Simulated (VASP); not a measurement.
# HgTe (F-43m) in VASP: further runs

The runs below take HgTe through single point, with PBE.

Program: VASP 6.6.1. These are calculated values, not measurements. Logs are shortened: lines on timing, memory, paths and dates and some standing lists are left out, and cuts for length are marked.

## Step 1: The cell of the first run

It takes space group F-43m (No. 216, cubic). Conventional cell: a = 6.578 Å, b = 6.578 Å, c = 6.578 Å, α = 90.00°, β = 90.00°, γ = 90.00°. Hg (site symmetry -43m) has 4 Te at 2.85 Å within 3.8 Å. Within 3.8 Å of Te (site symmetry -43m) lie 4 Hg at 2.85 Å.

## Step 2: Single point, PBE

File INCAR:

```
SYSTEM = HgTe
ALGO = Normal
EDIFF = 1E-6
ENCUT = 500
GGA = PE
GGA_COMPAT = .FALSE.
ISIF = 2
ISMEAR = -1
ISYM = 0
LASPH = .TRUE.
LCHARG = .FALSE.
LREAL = .FALSE.
LWAVE = .FALSE.
NBANDS = 16
NELM = 120
PREC = Accurate
SIGMA = 0.02
```

File KPOINTS:

```
Automatic mesh
0
Gamma
  4 4 4
  0 0 0.5
```

File POSCAR:

```
HgTe
1.0
    0.0000000000      3.2891578878      3.2891578878
    3.2891578878      0.0000000000      3.2891578878
    3.2891578878      3.2891578878      0.0000000000
Hg Te
1 1
Direct
    0.0000000000      0.0000000000      0.0000000000
    0.2500000000      0.2500000000      0.2500000000
```

Potentials or basis: VASP PAW PBE potentials, release 64 (Hg, Te).

Started as:

```
$ cat potpaw_PBE.64/Hg/POTCAR potpaw_PBE.64/Te/POTCAR > POTCAR
$ mpirun -np 1 vasp_std > vasp.out
```

OUTCAR:

```text
SYSTEM = HgTe
   EDIFF = 1E-6
   ENCUT = 500
   GGA = PE
   ISIF = 2
   ISMEAR = -1
   ISYM = 0
   LASPH = .TRUE.
   LREAL = .FALSE.
   NELM = 120
   PREC = Accurate

 ion  position               nearest neighbor table
   1  0.000  0.000  0.000-   2 2.85   2 2.85   2 2.85   2 2.85
   2  0.250  0.250  0.250-   1 2.85   1 2.85   1 2.85   1 2.85

IMPORTANT INFORMATION: All symmetrisations will be switched off!
NOSYMM: (Re-)initialisation of all symmetry stuff for point group C_1.

----------------------------------------------------------------------------------------

                                     Primitive cell

  volume of cell :      71.1679

  direct lattice vectors                    reciprocal lattice vectors
     0.000000000  3.289157888  3.289157888    -0.152014594  0.152014594  0.152014594
     3.289157888  0.000000000  3.289157888     0.152014594 -0.152014594  0.152014594
     3.289157888  3.289157888  0.000000000     0.152014594  0.152014594 -0.152014594

  length of vectors
     4.651571694  4.651571694  4.651571694     0.263297000  0.263297000  0.263297000

  position of ions in fractional coordinates (direct lattice)
     0.000000000  0.000000000  0.000000000
     0.250000000  0.250000000  0.250000000

  ion indices of the primitive-cell ions
   primitive index   ion index
                 1           1
                 2           2

----------------------------------------------------------------------------------------

 KPOINTS: Automatic mesh

Automatic generation of k-mesh.
 Grid dimensions read from file:
 generate k-points for:    4    4    4

 Generating k-lattice:

  Cartesian coordinates                     Fractional coordinates (reciprocal lattice)
    -0.038003648  0.038003648  0.038003648     0.250000000  0.000000000  0.000000000
     0.038003648 -0.038003648  0.038003648     0.000000000  0.250000000  0.000000000
     0.038003648  0.038003648 -0.038003648     0.000000000  0.000000000  0.250000000

  Length of vectors
     0.065824250  0.065824250  0.065824250

  Shift w.r.t. Gamma in fractional coordinates (k-lattice)
     0.000000000  0.000000000  0.500000000

 Subroutine IBZKPT returns following result:
 ===========================================

 Found    128 irreducible k-points:

 Following reciprocal coordinates:
            Coordinates               Weight
  0.000000  0.000000  0.125000      2.000000
  0.125000  0.000000  0.000000      2.000000
  0.000000  0.125000  0.000000      2.000000
  0.125000  0.125000  0.125000      2.000000
  0.250000  0.000000  0.125000      2.000000
  0.125000  0.250000  0.000000      2.000000
[... 16 lines left out ...]
 -0.375000  0.500000  0.500000      2.000000
  0.125000  0.125000 -0.375000      2.000000
 [... further k-points ...]
   k-points           NKPTS =    128   k-points in BZ     NKDIM =    128   number of bands    NBANDS=     16
   number of dos      NEDOS =    301   number of ions     NIONS =      2
   total plane-waves  NPLWV =  46656
   dimension x,y,z NGX =    36 NGY =   36 NGZ =   36
   dimension x,y,z NGXF=    72 NGYF=   72 NGZF=   72
   ions per type =               1   1
   NGX,Y,Z   is equivalent  to a cutoff of  12.87, 12.87, 12.87 a.u.
   NGXF,Y,Z  is equivalent  to a cutoff of  25.73, 25.73, 25.73 a.u.
 SYSTEM =  HgTe
   PREC   = accura    normal or accurate (medium, high low for compatibility)
   ISTART =      0    job   : 0-new  1-cont  2-samecut
   ICHARG =      2    charge: 1-file 2-atom 10-const
   ISPIN  =      1    spin polarized calculation?
   LNONCOLLINEAR =      F non collinear calculations
   LSORBIT =      F    spin-orbit coupling
   LASPH  =      T    aspherical Exc in radial PAW
   ENCUT  =  500.0 eV  36.75 Ry    6.06 a.u.   8.48  8.48  8.48*2*pi/ulx,y,z
   NELM   =    120;   NELMIN=  2; NELMDL= -5     # of ELM steps
   EDIFF  = 0.1E-05   stopping-criterion for ELM
   LREAL  =      F    real-space projection
   EDIFFG = 0.1E-04   stopping-criterion for IOM
   NSW    =      0    number of steps for IOM
   IBRION =     -1    ionic relax: 0-MD 1-quasi-New 2-CG
   NFREE  =      0    steps in history (QN), initial steepest desc. (CG)
   ISIF   =      2    stress and relaxation
   ISYM   =      0    0-nonsym 1-usesym 2-fastsym
   POTIM  = 0.5000    time-step for ionic-motion
   TEBEG  =    0.0;   TEEND  =   0.0 temperature during run
   PSTRESS=    0.0 pullay stress
   NELECT =      18.0000    total number of electrons
   NUPDOWN=      -1.0000    fix difference up-down
   EMIN   =  10.00;   EMAX   =-10.00  energy-range for DOS
   EFERMI =   0.00;   METHOD = LEGACY
   ISMEAR =    -1;   SIGMA  =   0.02  broadening in eV -4-tet -1-fermi 0-gaus
   EFERMI_NEDOS =   21; number of points for ismear=-14 and -15
   IALGO  =     38    algorithm
   IMIX   =      4    mixing-type and parameters
     AMIX     =   0.40;   BMIX     =  1.00
     AMIX_MAG =   1.60;   BMIX_MAG =  1.00
  volume/ion in A,a.u.               =      35.58       240.13
  Fermi-wavevector in a.u.,A,eV,Ry     =   1.035311  1.956455 14.583669  1.071869
  Thomas-Fermi vector in A             =   2.169648
   LORBIT       =      0    0 simple, 1 ext, 2 COOP (PROOUT), +10 PAW based schemes
   GGA     = PE    functional components
   LHFCALC =     F    Hartree Fock is set to
   AEXX    =    0.0000 exact exchange contribution
   IVDW    =     0    specifies the selected vdW correction
   LEPSILON=     F    determine dielectric tensor
   LRPA    =     F    only Hartree local field effects (RPA)
 non-spin polarized calculation
  energy-cutoff  :      500.00
  volume of cell :       71.17
 maximum number of plane-waves:      1832
 NGX is ok and might be reduce to    36

 number of electron      18.0000001 magnetization

 Free energy of the ion-electron system (eV)
  ---------------------------------------------------
  ext. energy  EPLUGINS =         0.00000000
  ---------------------------------------------------
  free energy    TOTEN  =        -3.63925690 eV

  energy without entropy =       -3.63925690  energy(sigma->0) =       -3.63925690

 E-fermi :   2.7864     XC(G=0):  -8.5043

 val. band max:        2.4012900451   @ k =   0.0000   0.1250   0.0000
 cond. band min:       3.1580001704   @ k =   0.0000   0.1250   0.0000
 fundamental gap:      0.7567101253
 Fermi energy:         2.7863969186

 k-point     1 :       0.0000    0.0000    0.1250
  band No.  band energies     occupation
      1      -8.9979      2.00000
      2      -4.4856      2.00000
      3      -4.4856      2.00000
      4      -4.4748      2.00000
      5      -4.0382      2.00000
      6      -4.0382      2.00000
[... 8 lines left out ...]
     15      11.2947      0.00000
     16      11.2947      0.00000

 k-point     2 :       0.1250    0.0000    0.0000
  band No.  band energies     occupation
      1      -8.9979      2.00000
      2      -4.4856      2.00000
      3      -4.4856      2.00000
      4      -4.4748      2.00000
      5      -4.0382      2.00000
      6      -4.0382      2.00000
[... 8 lines left out ...]
     15      11.2947      0.00000
     16      11.2947      0.00000

 k-point     3 :       0.0000    0.1250    0.0000
  band No.  band energies     occupation
      1      -8.9979      2.00000
      2      -4.4856      2.00000
      3      -4.4856      2.00000
      4      -4.4748      2.00000
      5      -4.0382      2.00000
      6      -4.0382      2.00000
[... 8 lines left out ...]
     15      11.2947      0.00000
     16      11.2947      0.00000

 k-point     4 :       0.1250    0.1250    0.1250
  band No.  band energies     occupation
      1      -8.9979      2.00000
      2      -4.4856      2.00000
      3      -4.4856      2.00000
      4      -4.4748      2.00000
      5      -4.0382      2.00000
      6      -4.0382      2.00000
[... 8 lines left out ...]
     15      11.2947      0.00000
     16      11.2947      0.00000

 k-point     5 :       0.2500    0.0000    0.1250
  band No.  band energies     occupation
      1      -8.8351      2.00000
      2      -4.4531      2.00000
      3      -4.4219      2.00000
      4      -4.3886      2.00000
      5      -4.0543      2.00000
      6      -4.0216      2.00000
[... 8 lines left out ...]
     15      11.3345      0.00000
     16      11.8491      0.00000

 k-point     6 :       0.1250    0.2500    0.0000
  band No.  band energies     occupation
      1      -8.8351      2.00000
      2      -4.4531      2.00000
      3      -4.4219      2.00000
      4      -4.3886      2.00000
      5      -4.0543      2.00000
      6      -4.0216      2.00000
[... 8 lines left out ...]
     15      11.3345      0.00000
     16      11.8491      0.00000
[... 267 lines left out ...]
 k-point    21 :       0.1250   -0.3750    0.1250
  band No.  band energies     occupation
      1      -8.5343      2.00000
      2      -4.3859      2.00000
      3      -4.3674      2.00000
      4      -4.0522      2.00000
      5      -4.0157      2.00000
      6      -3.7814      2.00000
[... 8 lines left out ...]
     15      12.0383      0.00000
     16      12.6006      0.00000

 k-point    22 :       0.5000    0.1250    0.0000
  band No.  band energies     occupation
      1      -8.5343      2.00000
      2      -4.3859      2.00000
      3      -4.3674      2.00000
      4      -4.0522      2.00000
      5      -4.0157      2.00000
      6      -3.7814      2.00000
[... 8 lines left out ...]
     15      12.0383      0.00000
     16      12.6006      0.00000

 k-point    23 :      -0.3750    0.5000    0.5000
  band No.  band energies     occupation
      1      -8.5343      2.00000
      2      -4.3859      2.00000
      3      -4.3674      2.00000
      4      -4.0522      2.00000
      5      -4.0157      2.00000
      6      -3.7814      2.00000
[... 8 lines left out ...]
     15      12.0383      0.00000
     16      12.6006      0.00000

 k-point    24 :       0.1250    0.1250   -0.3750
  band No.  band energies     occupation
      1      -8.5343      2.00000
      2      -4.3859      2.00000
      3      -4.3674      2.00000
      4      -4.0522      2.00000
      5      -4.0157      2.00000
      6      -3.7814      2.00000
[... 8 lines left out ...]
     15      12.0383      0.00000
     16      12.6006      0.00000

 [... further k-points ...]

------------------------ aborting loop because EDIFF is reached ----------------------------------------

  FORCE on cell =-STRESS in cart. coord.  units (eV):
  Direction    XX          YY          ZZ          XY          YZ          ZX
  --------------------------------------------------------------------------------------
  -------------------------------------------------------------------------------------
  Total        0.5696011      0.5696013      0.5696012      0.0000002     -0.0000008     -0.0000008
  in kB       12.8232249     12.8232280     12.8232257      0.0000036     -0.0000185     -0.0000171
  external PRESSURE =      12.8232262 kB  Pullay stress =       0.0000000 kB

 VOLUME and BASIS-vectors are now :
 -----------------------------------------------------------------------------
  energy-cutoff  :      500.00
  volume of cell :       71.17
      direct lattice vectors                 reciprocal lattice vectors
     0.000000000  3.289157888  3.289157888    -0.152014594  0.152014594  0.152014594
     3.289157888  0.000000000  3.289157888     0.152014594 -0.152014594  0.152014594
     3.289157888  3.289157888  0.000000000     0.152014594  0.152014594 -0.152014594

 POSITION                                       TOTAL-FORCE (eV/Angst)
 -----------------------------------------------------------------------------------
      0.00000      0.00000      0.00000         0.000000      0.000001     -0.000000
      1.64458      1.64458      1.64458        -0.000000     -0.000001      0.000000
 -----------------------------------------------------------------------------------
    total drift:                               -0.000000      0.000000      0.000000

  FREE ENERGIE OF THE ION-ELECTRON SYSTEM (eV)
  ---------------------------------------------------
  free  energy   TOTEN  =        -3.6392569048 eV

  energy  without entropy=       -3.6392569043  energy(sigma->0) =       -3.63925690
```

It took 89 s on 1 thread of Intel Xeon 8481C, shared host; peak memory 0.3 GiB.

Results:

* Free energy: -3.6393 eV
* Pressure: 1.3 GPa
* Band gap on the k mesh: 0.76 eV

Caveat: spin-orbit coupling is left out, which moves the levels of the heavy elements; a shifted mesh leaves out Γ, where band edges can lie. A k mesh can miss the band edges.

## Step 3: Single point, PBE

File INCAR:

```
PREC     = Accurate       # precision mode
ENCUT    = 500            # plane-wave cutoff, eV
EDIFF    = 1E-6           # SCF threshold, eV
ISMEAR   = -1             # smearing method
SIGMA    = 0.02           # smearing width, eV
LREAL    = F              # projectors in reciprocal space
LASPH    = T              # aspherical terms in the spheres
NELM     = 120            # most SCF steps
ALGO     = Normal         # electronic algorithm
ISIF     = 2              # what is computed and relaxed
LWAVE    = F              # write WAVECAR
LCHARG   = F              # write CHGCAR
GGA      = PE             # functional
ISYM     = 0            
NBANDS   = 16             # bands
GGA_COMPAT= F
```

File KPOINTS:

```
Automatic mesh
0
Gamma
  4 4 4
  0.5 0.5 0.5
```

POSCAR is that of step 2.

Potentials or basis: VASP PAW PBE potentials, release 64 (Hg, Te).

Started as:

```
$ cat potpaw_PBE.64/Hg/POTCAR potpaw_PBE.64/Te/POTCAR > POTCAR
$ mpirun -np 1 vasp_std > vasp.out
```

Wall time 76 s (1 thread of Intel Xeon (Emerald Rapids), shared host); peak memory 0.31 GiB.

Results (log left out):

```
Free energy            : -3.6393 eV
Pressure               : 1.3 GPa
Band gap on the k mesh : 0.76 eV
```

Levels at points of the mesh, in eV from the valence-band top:
```tsv
k point	band 7	band 8	band 9	band 10	band 11	band 12
(0.12, 0.12, 0.12)	-1.69	0.00	0.00	0.76	4.38	4.69
```

Caveat: spin-orbit coupling is left out, which moves the levels of the heavy elements; a shifted mesh leaves out Γ, where band edges can lie.
